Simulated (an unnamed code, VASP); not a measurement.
## Two plane-wave programs on F

```
CELL_PARAMETERS angstrom
3.64632 -2.02914 0.00000
3.64632 2.02914 0.00000
0.00000 0.00000 6.37573
ATOMIC_POSITIONS crystal
F 0.91254 0.08746 0.09601
F 0.58746 0.41254 0.59601
F 0.41254 0.58746 0.40399
F 0.08746 0.91254 0.90399
```

Change from the starting cell: strain +0.0300 x Voigt [1, -1, 0, 0, 0, 0], atoms carried along.

Alike in both runs: task single point; functional PBEsol; k mesh 6 × 6 × 4; occupations gaussian, width 0.05 eV; no spin polarisation.

|  | VASP | unnamed code |
| --- | --- | --- |
| version | VASP 6.6.1 | unnamed code |
| potentials or method | VASP PAW PBE potentials, release 64 (F) | scalar-relativistic, plane waves, PAW |
| plane-wave cutoff (eV) | 520 | 420 |
| valence electrons in the cell | 28 | 28 |

The unnamed code gave:

* gap on the k mesh at the Fermi level (eV): 3.20
* least direct gap on the mesh (eV): 3.20
* pressure (GPa): -0.8
* traceless stress, the component that is largest in VASP (GPa): 0.76
* rms of the force components (eV/Å): 0.279

Task: Estimate VASP's values.

Result: gap on the k mesh at the Fermi level (eV): 3.13; least direct gap on the mesh (eV): 3.13; pressure (GPa): -0.6; traceless stress, the component that is largest in VASP (GPa): 0.11; rms of the force components (eV/Å): 0.046.

VASP's potentials were made for PBE, not for PBEsol. Atom by atom the forces differ by 0.234 eV/Å (rms over components). One of these differences is far larger than is usual between the two programs; its cause wasn't traced. The functional is the same, so the differences come from potentials, cutoffs and numerics.
